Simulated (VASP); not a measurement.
# Ti14N16O (a cell with a defect) in VASP: notebook

Ti14N16O (a cell with a defect) is run at these levels: PBE; tasks: single point.

Program: VASP 6.6.1. These are calculated values, not measurements. Logs are shortened: lines on timing, memory, paths and dates and some standing lists are left out, and cuts for length are marked.

## Step 1: The cell of the first run

The cell holds a defect, 31 atoms: a = 7.355 Å, b = 7.355 Å, c = 7.355 Å, α = 109.47°, β = 109.47°, γ = 109.47°.

## Step 2: Single point, PBE

Input file INCAR:

```
PREC = Accurate
ENCUT = 520
EDIFF = 1E-6
ISMEAR = 1
SIGMA = 0.1
LREAL = Auto
LASPH = True
NELM = 120
ALGO = Normal
ISIF = 2
LWAVE = False
LCHARG = False
GGA = PE
NBANDS = 148
GGA_COMPAT = False
```

Input file KPOINTS:

```
Automatic mesh
0
Gamma
  1 1 1
```

Input file POSCAR:

```
Ti14N16O
1.0
   -4.2465873400      4.2465873400      4.2465873400
    4.2465873400     -4.2465873400      4.2465873400
    4.2465873400      4.2465873400     -4.2465873400
O Ti N
1 14 16
Direct
   -0.0568921538      0.1238144792      0.0915077141
    0.0202767524      0.2543120896      0.7674460076
   -0.0168782588      0.4838007170      0.4847042661
    0.0215847439      0.7410056000      0.2562301003
    0.2417875621     -0.0068662193      0.7604515677
    0.2714078171      0.2450943350      0.5218316080
    0.2420491839      0.7458166397     -0.0081275851
    0.5099382932     -0.0132427513      0.4672175187
    0.4808897914      0.2543428201      0.2491700783
    0.5057366841      0.5066394090      0.0192701794
    0.4740986912      0.7311350860      0.7153874998
    0.7659543392     -0.0070789784      0.2231487131
    0.7376259451      0.2282970824     -0.0396253477
    0.7633202241      0.5239209327      0.7659117168
    0.7606463123      0.7563405019      0.5142442213
    0.0029380062     -0.0031593604      0.5007107660
    0.0347773372      0.2681549698      0.3054771741
   -0.0053833816      0.4926524130     -0.0091641822
   -0.0024831704      0.7432018342      0.7437658164
    0.2555835811     -0.0033490422      0.2534369162
    0.2620528935      0.2461503594     -0.0116480590
    0.2518194998      0.4945712479      0.7490208597
    0.2482631147      0.7540038020      0.5062206021
    0.5048668091     -0.0055611714     -0.0064126787
    0.5054579897      0.2468460945      0.7517907309
    0.5069610790      0.4966509178      0.5071922058
    0.5165651438      0.7585408570      0.2443592741
    0.7289722905     -0.0087178238      0.7175553582
    0.7469581445      0.2440457283      0.4927510804
    0.7510743909      0.4921078581      0.2481729247
    0.7354039255      0.7230913329     -0.0059823331
```

Potentials or basis: VASP PAW PBE potentials, release 64 (O, Ti_sv, N).

Started as:

```sh
> cat potpaw_PBE.64/O/POTCAR potpaw_PBE.64/Ti_sv/POTCAR potpaw_PBE.64/N/POTCAR > POTCAR
> mpirun -np 1 vasp_gam > vasp.out
```

OUTCAR:

```text
PREC = Accurate
   ENCUT = 520
   EDIFF = 1E-6
   ISMEAR = 1
   LREAL = Auto
   LASPH = True
   NELM = 120
   ISIF = 2
   GGA = PE

 ion  position               nearest neighbor table
   1  0.943  0.124  0.092-  17 1.33  13 2.03  12 2.05
   2  0.020  0.254  0.767-  21 2.00  18 2.08  22 2.09  16 2.16  28 2.17  29 2.28  13 2.87   5 2.90
                            10 2.92
   3  0.983  0.484  0.485-  17 1.93  30 2.03  29 2.06  19 2.14  23 2.19  22 2.22
   4  0.022  0.741  0.256-  23 1.98  18 2.08  20 2.10  30 2.18  16 2.21  31 2.26   7 2.92
   5  0.242  0.993  0.760-  21 1.97  19 2.03  24 2.11  23 2.12  16 2.14  25 2.24   7 2.88  15 2.89
                             2 2.90
   6  0.271  0.245  0.522-  25 1.96  17 2.03  16 2.11  22 2.11  20 2.13  26 2.13   9 2.91
   7  0.242  0.746  0.992-  19 2.08  20 2.12  18 2.12  22 2.14  24 2.17  27 2.19   8 2.86   5 2.88
                            14 2.88   4 2.92
   8  0.510  0.987  0.467-  27 1.94  28 1.98  29 2.00  20 2.05  23 2.28  25 2.34   7 2.86  15 2.91

   9  0.481  0.254  0.249-  21 2.02  26 2.02  20 2.08  30 2.17  29 2.21  24 2.30  10 2.90   6 2.91

  10  0.506  0.507  0.019-  27 1.99  31 2.01  21 2.02  30 2.08  22 2.18  25 2.24   9 2.90   2 2.92

  11  0.474  0.731  0.715-  23 1.95  26 2.04  22 2.10  28 2.18  24 2.18  31 2.33
  12  0.766  0.993  0.223-  31 2.01  17 2.02   1 2.05  24 2.10  27 2.15  16 2.18  29 2.30
  13  0.738  0.228  0.960-  25 1.96  28 2.00   1 2.03  18 2.09  24 2.13  30 2.29   2 2.87
  14  0.763  0.524  0.766-  31 1.95  19 2.03  26 2.08  18 2.08  25 2.22  29 2.28   7 2.88  15 2.91

  15  0.761  0.756  0.514-  28 2.01  19 2.04  16 2.11  26 2.15  27 2.20  30 2.21   5 2.89   8 2.91
                            14 2.91
  16  0.003  0.997  0.501-  15 2.11   6 2.11   5 2.14   2 2.16  12 2.18   4 2.21
  17  0.035  0.268  0.305-   1 1.33   3 1.93  12 2.02   6 2.03
  18  0.995  0.493  0.991-   4 2.08   2 2.08  14 2.08  13 2.09   7 2.12
  19  0.998  0.743  0.744-  14 2.03   5 2.03  15 2.04   7 2.08   3 2.14
  20  0.256  0.997  0.253-   8 2.05   9 2.08   4 2.10   7 2.12   6 2.13
  21  0.262  0.246  0.988-   5 1.97   2 2.00   9 2.02  10 2.02
  22  0.252  0.495  0.749-   2 2.09  11 2.10   6 2.11   7 2.14  10 2.18   3 2.22
  23  0.248  0.754  0.506-  11 1.95   4 1.98   5 2.12   3 2.19   8 2.28
  24  0.505  0.994  0.994-  12 2.10   5 2.11  13 2.13   7 2.17  11 2.18   9 2.30
  25  0.505  0.247  0.752-  13 1.96   6 1.96  14 2.22   5 2.24  10 2.24   8 2.34
  26  0.507  0.497  0.507-   9 2.02  11 2.04  14 2.08   6 2.13  15 2.15
  27  0.517  0.759  0.244-   8 1.94  10 1.99  12 2.15   7 2.19  15 2.20
  28  0.729  0.991  0.718-   8 1.98  13 2.00  15 2.01   2 2.17  11 2.18
  29  0.747  0.244  0.493-   8 2.00   3 2.06   9 2.21  14 2.28   2 2.28  12 2.30
  30  0.751  0.492  0.248-   3 2.03  10 2.08   9 2.17   4 2.18  15 2.21  13 2.29
  31  0.735  0.723  0.994-  14 1.95  10 2.01  12 2.01   4 2.26  11 2.33

  LATTYP: Found a body centered cubic cell.
 ALAT       =     8.4931746800

  Lattice vectors:

 A1 = (  -4.2465873400,   4.2465873400,   4.2465873400)
 A2 = (   4.2465873400,  -4.2465873400,   4.2465873400)
 A3 = (   4.2465873400,   4.2465873400,  -4.2465873400)

Analysis of symmetry for initial positions (statically):
=====================================================================
 Subroutine PRICEL returns:
 Original cell was already a primitive cell.

 Routine SETGRP: Setting up the symmetry group for a
 body centered cubic supercell.

 Subroutine GETGRP returns: Found  1 space group operations
 (whereof  1 operations were pure point group operations)
 out of a pool of 48 trial point group operations.

The static configuration has the point symmetry C_1 .

Analysis of symmetry for dynamics (positions and initial velocities):
=====================================================================
 Subroutine PRICEL returns:
 Original cell was already a primitive cell.

 Routine SETGRP: Setting up the symmetry group for a
 body centered cubic supercell.

 Subroutine GETGRP returns: Found  1 space group operations
 (whereof  1 operations were pure point group operations)
 out of a pool of 48 trial point group operations.

The dynamic configuration has the point symmetry C_1 .

 Subroutine INISYM returns: Found  1 space group operations
 (whereof  1 operations are pure point group operations),
 and found     1 'primitive' translations

----------------------------------------------------------------------------------------

                                     Primitive cell

  volume of cell :     306.3234

  direct lattice vectors                    reciprocal lattice vectors
    -4.246587340  4.246587340  4.246587340     0.000000000  0.117741603  0.117741603
     4.246587340 -4.246587340  4.246587340     0.117741603  0.000000000  0.117741603
     4.246587340  4.246587340 -4.246587340     0.117741603  0.117741603  0.000000000

  length of vectors
     7.355305032  7.355305032  7.355305032     0.166511772  0.166511772  0.166511772

  position of ions in fractional coordinates (direct lattice)
     0.943107846  0.123814479  0.091507714
     0.020276752  0.254312090  0.767446008
     0.983121741  0.483800717  0.484704266
     0.021584744  0.741005600  0.256230100
     0.241787562  0.993133781  0.760451568
     0.271407817  0.245094335  0.521831608
[... 23 lines left out ...]
     0.751074391  0.492107858  0.248172925
     0.735403926  0.723091333  0.994017667

  ion indices of the primitive-cell ions
   primitive index   ion index
                 1           1
                 2           2
                 3           3
                 4           4
                 5           5
                 6           6
[... 23 lines left out ...]
                30          30
                31          31

----------------------------------------------------------------------------------------

 KPOINTS: Automatic mesh

Automatic generation of k-mesh.
 Grid dimensions read from file:
 generate k-points for:    1    1    1

 Generating k-lattice:

  Cartesian coordinates                     Fractional coordinates (reciprocal lattice)
     0.000000000  0.117741603  0.117741603     1.000000000  0.000000000  0.000000000
     0.117741603  0.000000000  0.117741603     0.000000000  1.000000000  0.000000000
     0.117741603  0.117741603  0.000000000     0.000000000  0.000000000  1.000000000

  Length of vectors
     0.166511772  0.166511772  0.166511772

  Shift w.r.t. Gamma in fractional coordinates (k-lattice)
     0.000000000  0.000000000  0.000000000

 Subroutine IBZKPT returns following result:
 ===========================================

 Found      1 irreducible k-points:

 Following reciprocal coordinates:
            Coordinates               Weight
  0.000000  0.000000  0.000000      1.000000
   k-points           NKPTS =      1   k-points in BZ     NKDIM =      1   number of bands    NBANDS=    148
   number of dos      NEDOS =    301   number of ions     NIONS =     31
   total plane-waves  NPLWV = 175616
   dimension x,y,z NGX =    56 NGY =   56 NGZ =   56
   dimension x,y,z NGXF=   112 NGYF=  112 NGZF=  112
   ions per type =               1  14  16
   NGX,Y,Z   is equivalent  to a cutoff of  12.66, 12.66, 12.66 a.u.
   NGXF,Y,Z  is equivalent  to a cutoff of  25.31, 25.31, 25.31 a.u.
 SYSTEM =  unknown system
   PREC   = accura    normal or accurate (medium, high low for compatibility)
   ISTART =      0    job   : 0-new  1-cont  2-samecut
   ICHARG =      2    charge: 1-file 2-atom 10-const
   ISPIN  =      1    spin polarized calculation?
   LNONCOLLINEAR =      F non collinear calculations
   LSORBIT =      F    spin-orbit coupling
   LASPH  =      T    aspherical Exc in radial PAW
   ENCUT  =  520.0 eV  38.22 Ry    6.18 a.u.  13.68 13.68 13.68*2*pi/ulx,y,z
   NELM   =    120;   NELMIN=  2; NELMDL= -5     # of ELM steps
   EDIFF  = 0.1E-05   stopping-criterion for ELM
   LREAL  =      T    real-space projection
   EDIFFG = 0.1E-04   stopping-criterion for IOM
   NSW    =      0    number of steps for IOM
   IBRION =     -1    ionic relax: 0-MD 1-quasi-New 2-CG
   NFREE  =      0    steps in history (QN), initial steepest desc. (CG)
   ISIF   =      2    stress and relaxation
   ISYM   =      2    0-nonsym 1-usesym 2-fastsym
   POTIM  = 0.5000    time-step for ionic-motion
   TEBEG  =    0.0;   TEEND  =   0.0 temperature during run
   PSTRESS=    0.0 pullay stress
   NELECT =     254.0000    total number of electrons
   NUPDOWN=      -1.0000    fix difference up-down
   EMIN   =  10.00;   EMAX   =-10.00  energy-range for DOS
   EFERMI =   0.00;   METHOD = LEGACY
   ISMEAR =     1;   SIGMA  =   0.10  broadening in eV -4-tet -1-fermi 0-gaus
   EFERMI_NEDOS =   21; number of points for ismear=-14 and -15
   IALGO  =     38    algorithm
   IMIX   =      4    mixing-type and parameters
     AMIX     =   0.40;   BMIX     =  1.00
     AMIX_MAG =   1.60;   BMIX_MAG =  1.00
  volume/ion in A,a.u.               =       9.88        66.68
  Fermi-wavevector in a.u.,A,eV,Ry     =   1.538011  2.906419 32.184266  2.365477
  Thomas-Fermi vector in A             =   2.644439
   LORBIT       =      0    0 simple, 1 ext, 2 COOP (PROOUT), +10 PAW based schemes
   GGA     = PE    functional components
   LHFCALC =     F    Hartree Fock is set to
   AEXX    =    0.0000 exact exchange contribution
   IVDW    =     0    specifies the selected vdW correction
   LEPSILON=     F    determine dielectric tensor
   LRPA    =     F    only Hartree local field effects (RPA)
 non-spin polarized calculation
 Methfessel and Paxton  Order N= 1 SIGMA  =   0.10
  energy-cutoff  :      520.00
  volume of cell :      306.32
 maximum number of plane-waves:      4124
 NGX is ok and might be reduce to    54
   NGX = 27   NGY = 27   NGZ = 27

 number of electron     254.0000002 magnetization

 Free energy of the ion-electron system (eV)
  ---------------------------------------------------
  ext. energy  EPLUGINS =         0.00000000
  ---------------------------------------------------
  free energy    TOTEN  =      -295.20651159 eV

  energy without entropy =     -295.21591365  energy(sigma->0) =     -295.20964561

 E-fermi :   9.6708     XC(G=0): -12.5122

 val. band max:        9.5839557568   @ k =   0.0000   0.0000   0.0000
 cond. band min:       9.8812979578   @ k =   0.0000   0.0000   0.0000
 fundamental gap:      0.2973422011
 Fermi energy:         9.6708378887

 k-point     1 :       0.0000    0.0000    0.0000
  band No.  band energies     occupation
      1     -48.2084      2.00000
      2     -48.1904      2.00000
      3     -48.1702      2.00000
      4     -48.1631      2.00000
      5     -48.1551      2.00000
      6     -48.1335      2.00000
[... 131 lines left out ...]
    138      11.0433     -0.00000
    139      11.1430     -0.00000
 [bands above 139 left out]

------------------------ aborting loop because EDIFF is reached ----------------------------------------

  FORCE on cell =-STRESS in cart. coord.  units (eV):
  Direction    XX          YY          ZZ          XY          YZ          ZX
  --------------------------------------------------------------------------------------
  -------------------------------------------------------------------------------------
  Total        7.2781871     15.8165936     -3.0399083      4.9311401     -1.2917585      5.1526796
  in kB       38.0674357     82.7262553    -15.8997717     25.7915680     -6.7563438     26.9502964
  external PRESSURE =      34.9646398 kB  Pullay stress =       0.0000000 kB

 VOLUME and BASIS-vectors are now :
 -----------------------------------------------------------------------------
  energy-cutoff  :      520.00
  volume of cell :      306.32
      direct lattice vectors                 reciprocal lattice vectors
    -4.246587340  4.246587340  4.246587340     0.000000000  0.117741603  0.117741603
     4.246587340 -4.246587340  4.246587340     0.117741603  0.000000000  0.117741603
     4.246587340  4.246587340 -4.246587340     0.117741603  0.117741603  0.000000000

 POSITION                                       TOTAL-FORCE (eV/Angst)
 -----------------------------------------------------------------------------------
     -3.09061      3.86780      4.14218        -0.284723     -0.147192      0.032775
      4.25288      2.26517     -2.09296        -0.005311     -0.012280     -0.030108
     -0.06207      4.17875      4.17108        -0.001065     -0.005440      0.001135
      4.14319     -1.96698      2.15030         0.012995     -0.048457      0.001655
      6.41998      0.03867      2.01488        -0.028906      0.004578      0.024452
      2.10426      2.32775     -0.02263         0.004890     -0.006321     -0.005297
[... 23 lines left out ...]
     -0.04584      2.15361      4.22539        -0.004264     -0.000492      0.001851
      4.16890      4.27347      1.97244        -0.006090     -0.000603      0.014354
 -----------------------------------------------------------------------------------
    total drift:                               -0.024722      0.005241     -0.013921

  FREE ENERGIE OF THE ION-ELECTRON SYSTEM (eV)
  ---------------------------------------------------
  free  energy   TOTEN  =      -295.2065115883 eV

  energy  without entropy=     -295.2159136492  energy(sigma->0) =     -295.20964561
```

It took 6 min on 1 thread of Intel Xeon 8259CL, shared host; peak memory 0.42 GiB.

Results:

```
Free energy   : -295.2065 eV
Pressure      : 3.5 GPa
Largest force : 0.322 eV/Å
```

Forces on the atoms (eV/Å):
```
O   -0.285 -0.147  0.033
Ti  -0.005 -0.012 -0.030
Ti  -0.001 -0.005  0.001
Ti   0.013 -0.048  0.002
Ti  -0.029  0.005  0.024
Ti   0.005 -0.006 -0.005
Ti  -0.007  0.036  0.015
Ti   0.006  0.005 -0.018
Ti  -0.023  0.006 -0.005
Ti  -0.010 -0.005  0.016
Ti   0.019  0.039  0.018
Ti  -0.001  0.011 -0.101
Ti   0.024 -0.023 -0.002
Ti  -0.007 -0.007 -0.005
Ti  -0.023 -0.034  0.000
N   -0.001 -0.006  0.002
N    0.243  0.172  0.071
N    0.004  0.024  0.001
N    0.019  0.009 -0.006
N    0.010 -0.018 -0.007
N    0.039  0.007 -0.022
N    0.003 -0.003  0.003
N   -0.015  0.000  0.009
N    0.017  0.003 -0.004
N   -0.001  0.006 -0.005
N   -0.008 -0.023  0.002
N    0.000 -0.004 -0.008
N    0.007  0.019 -0.007
N    0.017  0.001  0.013
N   -0.004  0.000  0.002
N   -0.006 -0.001  0.014
```

Stress tensor (GPa, compression positive):
```
 3.81  2.58  2.70
 2.58  8.27 -0.68
 2.70 -0.68 -1.59
```

Caveat: the k points lie up to 1.05 Å⁻¹ apart, too coarse for converged energies, forces and pressures.

## Step 3: Single point, PBE

Input file INCAR:

```
ALGO     = Normal         # electronic algorithm
EDIFF    = 1E-6           # SCF threshold, eV
ENCUT    = 520            # plane-wave cutoff, eV
GGA      = PE             # functional
GGA_COMPAT= False        
ISIF     = 2              # what is computed and relaxed
ISMEAR   = 1              # smearing method
LASPH    = True           # aspherical terms in the spheres
LCHARG   = False          # write CHGCAR
LREAL    = Auto         
LWAVE    = False          # write WAVECAR
NBANDS   = 148            # bands
NELM     = 120            # most SCF steps
PREC     = Accurate       # precision mode
SIGMA    = 0.1            # smearing width, eV
```

Input file KPOINTS:

```
k-points
0
Gamma
  1 1 1
```

Input file POSCAR:

```
Ti14N16O
1.0
   -4.2465873400      4.2465873400      4.2465873400
    4.2465873400     -4.2465873400      4.2465873400
    4.2465873400      4.2465873400     -4.2465873400
O Ti N
1 14 16
Direct
    0.0238170069      0.1926996749      0.0925759836
    0.0208850055      0.2465352567      0.8036946439
   -0.0010181116      0.4912369234      0.4794859582
    0.0101096472      0.7473179629      0.2407520247
    0.2446593975     -0.0179488832      0.7454830777
    0.2589500491      0.2493356230      0.5258833320
    0.2488646566      0.7421535807     -0.0120248322
    0.5026321912     -0.0188605564      0.4688721415
    0.4615846427      0.2446832990      0.2401374135
    0.5101743651      0.5059287206      0.0067768534
    0.5043076542      0.7438483533      0.7340730922
    0.7587398403     -0.0119649017      0.2293926680
    0.7375770823      0.2393066287     -0.0274257870
    0.7663607832      0.5041190322      0.7372290381
    0.7556401748      0.7468261562      0.4986704218
    0.0004374101      0.0008782346      0.5042849301
    0.0295346569      0.2646090637      0.2854082356
   -0.0110989122      0.4967753707     -0.0121329189
   -0.0021072215      0.7410974385      0.7410634112
    0.2545695905     -0.0026149233      0.2569624531
    0.2835008216      0.2484350175     -0.0216684581
    0.2458139716      0.4904387531      0.7495610581
    0.2480106767      0.7488136344      0.5023154663
    0.5067682183     -0.0023103257      0.0016225970
    0.5053079869      0.2488653630      0.7574058279
    0.5028010327      0.4930271845      0.5046078953
    0.5132998159      0.7584881087      0.2477171469
    0.7248565150     -0.0104117722      0.7225274684
    0.7454098424      0.2459436052      0.4968380092
    0.7515990475      0.4930799327      0.2494716145
    0.7440227286      0.7402481683     -0.0012464126
```

Potentials or basis: VASP PAW PBE potentials, release 64 (O, Ti_sv, N).

Started as:

```sh
> cat potpaw_PBE.64/O/POTCAR potpaw_PBE.64/Ti_sv/POTCAR potpaw_PBE.64/N/POTCAR > POTCAR
> mpirun -np 1 vasp_gam > vasp.out
```

Run time: 7.3 min. Hardware: 1 thread of Intel Xeon 8259CL, shared host; peak memory 0.42 GiB.

The run converged. Its results:

| Quantity | Value |
| --- | --- |
| Free energy | -294.3010 eV |
| Pressure | 2.5 GPa |
| Largest force | 0.884 eV/Å |

Forces on the atoms (eV/Å):
```
O    0.021 -0.535 -0.704
Ti  -0.041 -0.034  0.073
Ti   0.066 -0.052 -0.091
Ti   0.018  0.029  0.023
Ti   0.068  0.037  0.049
Ti   0.024  0.012  0.046
Ti  -0.036 -0.021  0.016
Ti  -0.040 -0.069 -0.004
Ti  -0.107  0.238  0.126
Ti  -0.059  0.049 -0.047
Ti  -0.012 -0.027  0.001
Ti   0.013  0.010 -0.041
Ti  -0.173  0.020  0.134
Ti   0.071 -0.005  0.004
Ti   0.002  0.031  0.017
N    0.014  0.028  0.030
N    0.281  0.386  0.058
N   -0.029  0.004  0.063
N    0.058 -0.011  0.016
N    0.003 -0.066  0.051
N    0.179  0.079 -0.124
N   -0.012  0.031  0.001
N   -0.001 -0.006  0.039
N   -0.046  0.032  0.061
N    0.024  0.052  0.024
N   -0.042 -0.063  0.015
N   -0.023  0.004  0.035
N   -0.092 -0.138  0.029
N   -0.034 -0.023  0.051
N   -0.031  0.015  0.044
N   -0.063 -0.006  0.005
```

Stress tensor (GPa, compression positive):
```
 2.29  0.51  1.29
 0.51  4.48 -0.46
 1.29 -0.46  0.59
```

Levels at points of the mesh, in eV from the Fermi level:
| k point | band 125 | band 126 | band 127 | band 128 | band 129 | band 130 |
| --- | --- | --- | --- | --- | --- | --- |
| (0.00, 0.00, 0.00) | -0.86 | -0.70 | -0.08 | 0.25 | 0.43 | 0.74 |

Caveat: the k points lie up to 1.05 Å⁻¹ apart, too coarse for converged energies, forces and pressures.

[end of part 1 of 2]
